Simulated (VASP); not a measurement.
# Al12O in VASP: a series of runs

The runs below take Al12O through single point, with PBE.

Program: VASP 6.6.1. These are calculated values, not measurements. Logs are shortened: lines on timing, memory, paths and dates and some standing lists are left out, and cuts for length are marked.

### 1 The cell of the first run

The cell holds a slab with vacuum, 13 atoms: a = 5.714 Å, b = 5.714 Å, c = 21.175 Å, α = 90.00°, β = 90.00°, γ = 90.00°.

### 2 Single point, PBE, collinear spin, ferromagnetic start

The input, INCAR:

```
SYSTEM = Al12O
  ALGO = Normal
  DIPOL = 0.5 0.5 0.300
  EDIFF = 1E-6
  ENCUT = 520
  GGA = PE
  IDIPOL = 3
  ISIF = 2
  ISMEAR = 0
  ISPIN = 2
  LASPH = .True.
  LCHARG = .True.
  LDIPOL = .True.
  LELF = .True.
  LORBIT = 11
  LREAL = .False.
  LVACPOTAV = .True.
  LVHAR = .True.
  LWAVE = .False.
  MAGMOM = 0 0 0 0 0 0 0 0 0 0 0 0 2
  NBANDS = 37
  NELM = 150
  PREC = Accurate
  SIGMA = 0.1
```

The input, KPOINTS:

```
k-points
0
Gamma
  5 5 1
  0 0 0
```

The input, POSCAR:

```
Al12O
1.0
    5.7143028096      0.0000000000      0.0000000000
    0.0000000000      5.7143028096      0.0000000000
    0.0000000000      0.0000000000     21.1750228481
Al O
12 1
Direct
    0.2500000000      0.2500000000      0.1889018033
    0.2500000000      0.7500000000      0.1889018033
    0.7500000000      0.2500000000      0.1889018033
    0.7500000000      0.7500000000      0.1889018033
    0.0000000000      0.0000000000      0.2873686073
    0.0000000000      0.5000000000      0.2873686073
    0.5000000000      0.0000000000      0.2873686073
    0.5000000000      0.5000000000      0.2873686073
    0.2500000000      0.2500000000      0.3860691394
    0.2500000000      0.7500000000      0.3860691394
    0.7500000000      0.2500000000      0.3860691394
    0.7500000000      0.7500000000      0.3860691394
    0.2500000000      0.2500000000      0.4545460431
```

Potentials or basis: VASP PAW PBE potentials, release 64 (Al, O).

On the command line:

```sh
> cat potpaw_PBE.64/Al/POTCAR potpaw_PBE.64/O/POTCAR > POTCAR
> mpirun -np 1 vasp_std > vasp.out
```

OUTCAR:

```text
SYSTEM = Al12O
   EDIFF = 1E-6
   ENCUT = 520
   GGA = PE
   ISIF = 2
   ISMEAR = 0
   ISPIN = 2
   LASPH = .True.
   LORBIT = 11
   LREAL = .False.
   NELM = 150
   PREC = Accurate

 ion  position               nearest neighbor table
   1  0.250  0.250  0.189-   2 2.86   3 2.86   2 2.86   3 2.86   7 2.90   8 2.90   5 2.90   6 2.90

   2  0.250  0.750  0.189-   1 2.86   4 2.86   1 2.86   4 2.86   7 2.90   8 2.90   5 2.90   6 2.90

   3  0.750  0.250  0.189-   1 2.86   4 2.86   4 2.86   1 2.86   7 2.90   8 2.90   5 2.90   6 2.90
[... 15 lines left out ...]
  11  0.750  0.250  0.386-   9 2.86  12 2.86  12 2.86   9 2.86   5 2.91   6 2.91   7 2.91   8 2.91

  12  0.750  0.750  0.386-  10 2.86  11 2.86  11 2.86  10 2.86   5 2.91   6 2.91   7 2.91   8 2.91

  13  0.250  0.250  0.455-   9 1.45

  LATTYP: Found a simple tetragonal cell.
 ALAT       =     5.7143028096
 C/A-ratio  =     3.7056179124

  Lattice vectors:

 A1 = (   5.7143028096,   0.0000000000,   0.0000000000)
 A2 = (   0.0000000000,   5.7143028096,   0.0000000000)
 A3 = (   0.0000000000,   0.0000000000,  21.1750228481)

Analysis of symmetry for initial positions (statically):
=====================================================================
 Subroutine PRICEL returns:
 Original cell was already a primitive cell.

 Routine SETGRP: Setting up the symmetry group for a
 simple tetragonal supercell.

 Subroutine GETGRP returns: Found  8 space group operations
 (whereof  2 operations were pure point group operations)
 out of a pool of 16 trial point group operations.

The static configuration has the point symmetry C_1h.
 The point group associated with its full space group is C_4v.

Analysis of symmetry for dynamics (positions and initial velocities):
=====================================================================
 Subroutine PRICEL returns:
 Original cell was already a primitive cell.

 Routine SETGRP: Setting up the symmetry group for a
 simple tetragonal supercell.

 Subroutine GETGRP returns: Found  8 space group operations
 (whereof  2 operations were pure point group operations)
 out of a pool of 16 trial point group operations.

The dynamic configuration has the point symmetry C_1h.
 The point group associated with its full space group is C_4v.

Analysis of structural, dynamic, and magnetic symmetry:
=====================================================================
 Subroutine PRICEL returns:
 Original cell was already a primitive cell.

 Routine SETGRP: Setting up the symmetry group for a
 simple tetragonal supercell.

 Subroutine GETGRP returns: Found  8 space group operations
 (whereof  2 operations were pure point group operations)
 out of a pool of 16 trial point group operations.

The overall configuration has the point symmetry C_1h.
 The point group associated with its full space group is C_4v.

 Subroutine INISYM returns: Found  8 space group operations
 (whereof  2 operations are pure point group operations),
 and found     1 'primitive' translations

----------------------------------------------------------------------------------------

                                     Primitive cell

  volume of cell :     691.4335

  direct lattice vectors                    reciprocal lattice vectors
     5.714302810  0.000000000  0.000000000     0.174999476  0.000000000  0.000000000
     0.000000000  5.714302810  0.000000000     0.000000000  0.174999476  0.000000000
     0.000000000  0.000000000 21.175022848     0.000000000  0.000000000  0.047225451

  length of vectors
     5.714302810  5.714302810 21.175022848     0.174999476  0.174999476  0.047225451

  position of ions in fractional coordinates (direct lattice)
     0.250000000  0.250000000  0.188901803
     0.250000000  0.750000000  0.188901803
     0.750000000  0.250000000  0.188901803
     0.750000000  0.750000000  0.188901803
     0.000000000  0.000000000  0.287368607
     0.000000000  0.500000000  0.287368607
     0.500000000  0.000000000  0.287368607
     0.500000000  0.500000000  0.287368607
     0.250000000  0.250000000  0.386069139
     0.250000000  0.750000000  0.386069139
     0.750000000  0.250000000  0.386069139
     0.750000000  0.750000000  0.386069139
     0.250000000  0.250000000  0.454546043
[... 74 lines left out ...]
   NFREE  =      0    steps in history (QN), initial steepest desc. (CG)
   ISIF   =      2    stress and relaxation
   ISYM   =      2    0-nonsym 1-usesym 2-fastsym
   POTIM  = 0.5000    time-step for ionic-motion
   TEBEG  =    0.0;   TEEND  =   0.0 temperature during run
   PSTRESS=    0.0 pullay stress
   NELECT =      42.0000    total number of electrons
   NUPDOWN=      -1.0000    fix difference up-down
   EMIN   =  10.00;   EMAX   =-10.00  energy-range for DOS
   EFERMI =   0.00;   METHOD = LEGACY
   ISMEAR =     0;   SIGMA  =   0.10  broadening in eV -4-tet -1-fermi 0-gaus
   EFERMI_NEDOS =   21; number of points for ismear=-14 and -15
   IALGO  =     38    algorithm
   IMIX   =      4    mixing-type and parameters
     AMIX     =   0.40;   BMIX     =  1.00
     AMIX_MAG =   1.60;   BMIX_MAG =  1.00
  volume/ion in A,a.u.               =      53.19       358.92
  Fermi-wavevector in a.u.,A,eV,Ry     =   0.643538  1.216111  5.634739  0.414142
  Thomas-Fermi vector in A             =   1.710571
   LORBIT       =     11    0 simple, 1 ext, 2 COOP (PROOUT), +10 PAW based schemes
   GGA     = PE    functional components
   LHFCALC =     F    Hartree Fock is set to
   AEXX    =    0.0000 exact exchange contribution
   IVDW    =     0    specifies the selected vdW correction
   LEPSILON=     F    determine dielectric tensor
   LRPA    =     F    only Hartree local field effects (RPA)
 spin polarized calculation
 Gauss-broadening in eV      SIGMA  =   0.10
  energy-cutoff  :      520.00
  volume of cell :      691.43
 maximum number of plane-waves:     18664
   NGX = 21   NGY = 21   NGZ = 79

 dipolmoment           0.000000      0.000000     -0.177586 electrons x Angstroem

 number of electron      41.9999995 magnetization       0.0000271

 dipolmoment           0.000000      0.000000      0.315859 electrons x Angstroem

 Free energy of the ion-electron system (eV)
  ---------------------------------------------------
  ext. energy  EPLUGINS =         0.00000000
  ---------------------------------------------------
  free energy    TOTEN  =       -46.53137475 eV

  energy without entropy =      -46.47911806  energy(sigma->0) =      -46.50524641

 E-fermi :  -1.3466     XC(G=0):  -3.9748

 val. band max:       -1.3556609843   @ k =   0.4000   0.4000   0.0000
 cond. band min:      -1.3116994148   @ k =   0.2000   0.0000   0.0000
 fundamental gap:      0.0439615694
 Fermi energy:        -1.3465542912

 spin component 1

 k-point     1 :       0.0000    0.0000    0.0000
  band No.  band energies     occupation
      1     -18.4880      1.00000
      2     -11.3840      1.00000
      3      -9.1896      1.00000
      4      -7.0375      1.00000
      5      -6.9813      1.00000
      6      -6.9298      1.00000
[... 205 lines left out ...]
     32       1.8146      0.00000
     33       1.8286      0.00000
 Fermi energy:        -1.3465542912

 spin component 2

 k-point     1 :       0.0000    0.0000    0.0000
  band No.  band energies     occupation
      1     -18.4880      1.00000
      2     -11.3840      1.00000
      3      -9.1896      1.00000
      4      -7.0375      1.00000
      5      -6.9813      1.00000
      6      -6.9298      1.00000
[... 205 lines left out ...]
     32       1.8146      0.00000
     33       1.8286      0.00000
 [bands above 33 left out]

------------------------ aborting loop because EDIFF is reached ----------------------------------------

  FORCE on cell =-STRESS in cart. coord.  units (eV):
  Direction    XX          YY          ZZ          XY          YZ          ZX
  --------------------------------------------------------------------------------------
  -------------------------------------------------------------------------------------
  Total       -6.5099986     -6.5099986     16.3829600      0.0000000      0.0000000      0.0000000
  in kB      -15.0848532    -15.0848532     37.9623042      0.0000000      0.0000000      0.0000000
  external PRESSURE =       2.5975326 kB  Pullay stress =       0.0000000 kB

 VOLUME and BASIS-vectors are now :
 -----------------------------------------------------------------------------
  energy-cutoff  :      520.00
  volume of cell :      691.43
      direct lattice vectors                 reciprocal lattice vectors
     5.714302810  0.000000000  0.000000000     0.174999476  0.000000000  0.000000000
     0.000000000  5.714302810  0.000000000     0.000000000  0.174999476  0.000000000
     0.000000000  0.000000000 21.175022848     0.000000000  0.000000000  0.047225451

 POSITION                                       TOTAL-FORCE (eV/Angst)
 -----------------------------------------------------------------------------------
      1.42858      1.42858      4.00000         0.000000     -0.000000      0.124293
      1.42858      4.28573      4.00000         0.000000     -0.000000      0.112344
      4.28573      1.42858      4.00000         0.000000     -0.000000      0.112344
      4.28573      4.28573      4.00000         0.000000     -0.000000     -0.024474
      0.00000      0.00000      6.08504         0.036451      0.036451     -0.013713
      0.00000      2.85715      6.08504         0.036451     -0.036451     -0.013713
      2.85715      0.00000      6.08504        -0.036451      0.036451     -0.013713
      2.85715      2.85715      6.08504        -0.036451     -0.036451     -0.013713
      1.42858      1.42858      8.17502         0.000000     -0.000000    -12.714027
      1.42858      4.28573      8.17502         0.000000     -0.000000      0.106375
      4.28573      1.42858      8.17502         0.000000     -0.000000      0.106375
      4.28573      4.28573      8.17502         0.000000     -0.000000      0.064637
      1.42858      1.42858      9.62502         0.000000      0.000000     12.166986
 -----------------------------------------------------------------------------------
    total drift:                                0.000000      0.000000      0.000633

  FREE ENERGIE OF THE ION-ELECTRON SYSTEM (eV)
  ---------------------------------------------------
  free  energy   TOTEN  =       -46.5313747517 eV

  energy  without entropy=      -46.4791180588  energy(sigma->0) =      -46.50524641

 vacuum level on the upper side and lower side of the slab         4.821         3.071

 total charge

# of ion       s       p       d       tot
------------------------------------------
    1        0.464   0.292   0.000   0.756
    2        0.472   0.284   0.000   0.756
    3        0.472   0.284   0.000   0.756
    4        0.474   0.285   0.000   0.759
    5        0.430   0.332   0.000   0.762
    6        0.430   0.332   0.000   0.762
    7        0.430   0.332   0.000   0.762
    8        0.430   0.332   0.000   0.762
    9        0.471   0.532   0.000   1.003
   10        0.495   0.257   0.000   0.752
   11        0.495   0.257   0.000   0.752
   12        0.472   0.284   0.000   0.756
   13        1.604   3.461   0.000   5.066
--------------------------------------------------
tot          7.137   7.266   0.000  14.403

 magnetization (x)

# of ion       s       p       d       tot
------------------------------------------
    1        0.000   0.000   0.000   0.000
    2        0.000  -0.000   0.000  -0.000
    3        0.000  -0.000   0.000  -0.000
    4        0.000   0.000   0.000   0.000
    5        0.000   0.000   0.000   0.000
    6        0.000   0.000   0.000   0.000
    7        0.000   0.000   0.000   0.000
    8        0.000   0.000   0.000   0.000
    9       -0.000   0.000   0.000  -0.000
   10        0.000   0.000   0.000   0.000
   11        0.000   0.000   0.000   0.000
   12        0.000   0.000   0.000   0.000
   13       -0.000   0.000   0.000   0.000
--------------------------------------------------
tot          0.000   0.000   0.000   0.000
```

Wall time 7.1 min (1 thread of Intel Xeon 6975P-C (Granite Rapids), shared host); peak memory 0.93 GiB.

Results:

```yaml
Free_energy: -46.5314 eV
Largest_force: 12.714 eV/Å
Band_gap_on_the_k_mesh: zero (filled and empty bands overlap)
Net_moment: 0.00 μB per cell
Valence_electrons_inside_the_program's_atomic_spheres: Al 0.76, 1.00, 0.75 (each value once); O 5.07
```

Forces on the atoms (eV/Å):
```
Al    0.000   0.000   0.124
Al    0.000   0.000   0.112
Al    0.000   0.000   0.112
Al    0.000   0.000  -0.024
Al    0.036   0.036  -0.014
Al    0.036  -0.036  -0.014
Al   -0.036   0.036  -0.014
Al   -0.036  -0.036  -0.014
Al    0.000   0.000 -12.714
Al    0.000   0.000   0.106
Al    0.000   0.000   0.106
Al    0.000   0.000   0.065
O     0.000   0.000  12.167
```

### 3 Single point, PBE, collinear spin, ferromagnetic start

The input, INCAR:

```
PREC     = Accurate       # precision mode
ENCUT    = 520            # plane-wave cutoff, eV
EDIFF    = 1E-7           # SCF threshold, eV
ISMEAR   = 0              # smearing method
SIGMA    = 0.1            # smearing width, eV
LREAL    = False          # projectors in reciprocal space
LASPH    = True           # aspherical terms in the spheres
NELM     = 150            # most SCF steps
ALGO     = Normal         # electronic algorithm
ISIF     = 2              # what is computed and relaxed
LWAVE    = False          # write WAVECAR
LCHARG   = False          # write CHGCAR
ISPIN    = 2              # spin polarisation
MAGMOM   = 0 0 0 0 0 0 0 0 0 0 0 0 2 # initial moments
LORBIT   = 11             # projections on sites
LDIPOL   = True         
IDIPOL   = 3            
DIPOL    = 0.5 0.5 0.304
GGA      = PE             # functional
NBANDS   = 37             # bands
```

The input, KPOINTS:

```
Automatic mesh
0
Gamma
  5 5 1
```

Changes to POSCAR since step 2:

```diff
@@ -20,2 +20,2 @@
     0.7500000000      0.7500000000      0.3860691394
-    0.2500000000      0.2500000000      0.4545460431
+    0.2500000000      0.2500000000      0.5008269849
```

Potentials or basis: VASP PAW PBE potentials, release 64 (Al, O).

On the command line:

```sh
> cat potpaw_PBE.64/Al/POTCAR potpaw_PBE.64/O/POTCAR > POTCAR
> mpirun -np 1 vasp_std > vasp.out
```

It took 9.7 min on 1 thread of Intel Xeon 6975P-C (Granite Rapids), shared host; peak memory 0.93 GiB.

The run converged. Its results:

```yaml
Free_energy: -44.7898 eV
Largest_force: 3.714 eV/Å
Band_gap_on_the_k_mesh: zero (filled and empty bands overlap)
Net_moment: 0.00 μB per cell
Valence_electrons_inside_the_program's_atomic_spheres: Al 0.76, 0.71, 0.75 (each value once); O 4.66
```

Forces in eV/Å, atoms in the order of the input:
```
Al   0.000  0.000  0.101
Al   0.000  0.000  0.055
Al   0.000  0.000  0.055
Al   0.000  0.000 -0.010
Al   0.023  0.023  0.046
Al   0.023 -0.023  0.046
Al  -0.023  0.023  0.046
Al  -0.023 -0.023  0.046
Al   0.000  0.000  2.800
Al   0.000  0.000  0.232
Al   0.000  0.000  0.232
Al   0.000  0.000  0.066
O    0.000  0.000 -3.714
```

Levels at points of the mesh, in eV from the Fermi level:
Spin up:
| k point | band 19 | band 20 | band 21 | band 22 | band 23 | band 24 |
| --- | --- | --- | --- | --- | --- | --- |
| (0.00, 0.00, 0.00) | -0.48 | -0.48 | -0.37 | 0.03 | 0.03 | 0.04 |
Spin down:
```
           k point  band 17  band 18  band 19  band 20  band 21  band 22  band 23  band 24  band 25  band 26
(0.00, 0.00, 0.00)    -0.72    -0.71    -0.48    -0.48    -0.37     0.03     0.03     0.04     0.34     0.34
```

The gap in the log of VASP goes by the Fermi energy; the results here count the filled bands.